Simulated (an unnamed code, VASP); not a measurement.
## HfTe2W2 in VASP and in the unnamed code

INCAR

```
PREC = Accurate
ENCUT = 600
EDIFF = 1E-6
ISMEAR = 0
SIGMA = 0.1
LREAL = False
LASPH = True
NELM = 80
ALGO = Fast
ISIF = 3
LWAVE = False
LCHARG = False
GGA = PE
IBRION = 2
NSW = 90
EDIFFG = -0.04
```

File KPOINTS:

```
regular mesh
0
Gamma
  6 6 6
```

Contents of POSCAR:

```
HfTe2W2
1.0
   -2.3275986000      2.3275986000      5.4148066800
    2.3275986000     -2.3275986000      5.4148066800
    2.3275986000      2.3275986000     -5.4148066800
Hf Te W
1 2 2
Direct
    0.0000000000      0.0000000000      0.0000000000
    0.7500000000      0.2500000000      0.5000000000
    0.2500000000      0.7500000000      0.5000000000
    0.6152910600      0.6152910600      0.0000000000
    0.3847089400      0.3847089400      0.0000000000
```

Input for the unnamed code:

```yaml
crystal:
  lattice:
    - [-2.3275986, 2.3275986, 5.41480668]
    - [2.3275986, -2.3275986, 5.41480668]
    - [2.3275986, 2.3275986, -5.41480668]
  atoms:
    - { symbol: Hf, position: [0.0, 0.0, 0.0] }
    - { symbol: Te, position: [0.75, 0.25, 0.5] }
    - { symbol: Te, position: [0.25, 0.75, 0.5] }
    - { symbol: W, position: [0.61529106, 0.61529106, 0.0] }
    - { symbol: W, position: [0.38470894, 0.38470894, 0.0] }
basis:
  ecutwfc: 420
kpoints:
  mp_grid: { grid: [6, 6, 6] }
hamiltonian:
  xc: pbe
scf:
  occupations: { method: gaussian, width: 0.1 }
  lower_state_search: "off"
output:
  forces: true
  stress: true
  eigenvalues: true
relax:
  adjacent_minimum: "off"
  f_tol: 0.04
  max_steps: 70
  cell: { stress_tol: 0.4 }
```

Change from the starting cell: species swapped into the EuSi2Au2 type (I4/mmm, No. 139).

Alike in both runs: task relaxation of cell and atoms; functional PBE; k mesh 6 × 6 × 6; occupations gaussian, width 0.1 eV; no spin polarisation.

|  | VASP | unnamed code |
| --- | --- | --- |
| version | VASP 6.6.1 | unnamed code |
| potentials or method | VASP PAW PBE potentials, release 64 (Hf_pv, Te, W_sv) | scalar-relativistic, plane waves, PAW |
| plane-wave cutoff (eV) | 600 | 420 |
| valence electrons in the cell | 50 | 86 |

|  | VASP | unnamed code | unnamed code less VASP |
| --- | --- | --- | --- |
| gap on the k mesh at the Fermi level, each at its own relaxed structure (eV) | none | none | - |
| relaxed volume (Å³/atom) | 22.54 | 22.55 | +0.014 |
| relaxed length of the cell vector where the two differ most in proportion (Å) | 5.884 | 5.879 | -0.0049 |

A gap of «none» marks a metal or a gap that the smearing closes. VASP's potentials hold 50 valence electrons a cell and the unnamed code's 86, so a difference there can come from the potentials and not from the codes.

Neither program's run includes spin-orbit coupling.

Time and hardware:

- unnamed code: 66 s of wall time on 1 thread of an Intel Xeon Platinum 8259CL (Skylake/Cascade Lake), started by `dft run input.yaml --threads 1 --pin off --max-ram 2560MiB --backend cpu --events-out ev --progress --plain --runs-dir out`.

Each time is that of a single run on a host shared with other jobs, which can slow it. The unnamed code's time covers its whole relaxation, of 6 steps. The unnamed code was a development build. These times show the scale of the cost.
